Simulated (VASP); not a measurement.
Here is a VASP 6.6.1 calculation.

INCAR

```
SYSTEM = HCl
ALGO = Normal
EDIFF = 1E-7
ENCUT = 520
GGA = PS
ISIF = 2
ISMEAR = -1
LASPH = .TRUE.
LCHARG = .FALSE.
LREAL = Auto
LWAVE = .FALSE.
NBANDS = 46
NELM = 100
PREC = Accurate
SIGMA = 0.16
```

The input KPOINTS:

```
k-points
0
G
  3 3 3
  0 0 0
```

Contents of POSCAR:

```
HCl
1.0
    0.0000000000      5.6362490000      5.6362490000
    5.6362490000      0.0000000000      5.6362490000
    5.6362490000      5.6362490000      0.0000000000
H Cl
8 8
Direct
   -0.2519760926      0.3841207157     -0.3951386818
    0.2006121447     -0.8934665591      1.2471060097
    0.1033843608      0.2808605511     -0.1335107800
    0.3816988923      0.7152540635      0.0179818173
    0.6617965246     -0.0999157418     -0.1830561425
    0.4597383827     -0.1840408399      0.5497095675
    0.4416767251      0.1309558893      0.2337192697
    0.7056377389      0.4974673759      0.2866888954
    0.2490397426      0.2770193439      0.1617831292
    0.2238368106      0.1532756981      0.7844046635
    0.3030650349      0.7920782066      0.1538523227
    0.2712974533      0.8035840858      0.6623376646
    0.8398759530      0.2627013107      0.2184342814
    0.7092749096      0.2924019148      0.8042849065
    0.7384166313      0.6760169751      0.2679264170
    0.7356310908      0.7122644865      0.8376670371
```

Potentials or basis: VASP PAW PBE potentials, release 64 (H, Cl).

Command:

```sh
$ cat potpaw_PBE.64/H/POTCAR potpaw_PBE.64/Cl/POTCAR > POTCAR
$ mpirun -np 1 vasp_std > vasp.out
```

(1) Predict the largest force.

(2) Predict the band gap on the k mesh.

(3) Predict the pressure.

## Answers

(1) 3.569 eV/Å.

(2) 1.77 eV (least direct gap 1.79 eV).

(3) 0.3 GPa.

Caveat: the PAW data sets were made with another functional, which shifts forces and pressure a little; an odd mesh through Γ misses points on the zone boundary, where band edges can lie.

Time and hardware: the PBEsol single point behind this (16 atoms in its input) needed 4 min of wall time on one MPI rank of AMD EPYC 9R45 (Zen 5). The host was shared with other jobs, which can slow a run.
